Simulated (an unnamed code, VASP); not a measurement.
# Two plane-wave programs on InGa

```xyz
2
Lattice="0.0000 3.0847 3.0847 3.0847 0.0000 3.0847 3.0847 3.0847 0.0000" Properties=species:S:1:pos:R:3 pbc="T T T"
In    0.0000    0.0000    0.0000
Ga    4.6270    4.6270    4.6270
```

Alike in both runs: functional PBEsol; k mesh 12 × 12 × 12; occupations gaussian, width 0.1 eV; no spin polarisation.

The unnamed code relaxed the structure, and its values are those at the end. VASP's run is a single point on that final structure, the one shown.

```csv
,VASP,unnamed code
version,VASP 6.6.1,unnamed code
potentials or method,"VASP PAW PBE potentials, release 64 (In_d, Ga_d)","scalar-relativistic, plane waves, PAW"
plane-wave cutoff (eV),520,420
valence electrons in the cell,26,26
```

|  | VASP | unnamed code | unnamed code less VASP |
| --- | --- | --- | --- |
| gap on the k mesh at the Fermi level (eV) | none | none | - |
| pressure (GPa) | 0.0 | 0.0 | +0.02 |

VASP's potentials were made for PBE, not for PBEsol. A gap of «none» marks a metal or a gap that the smearing closes. The functional is the same, so the differences come from potentials, cutoffs and numerics.
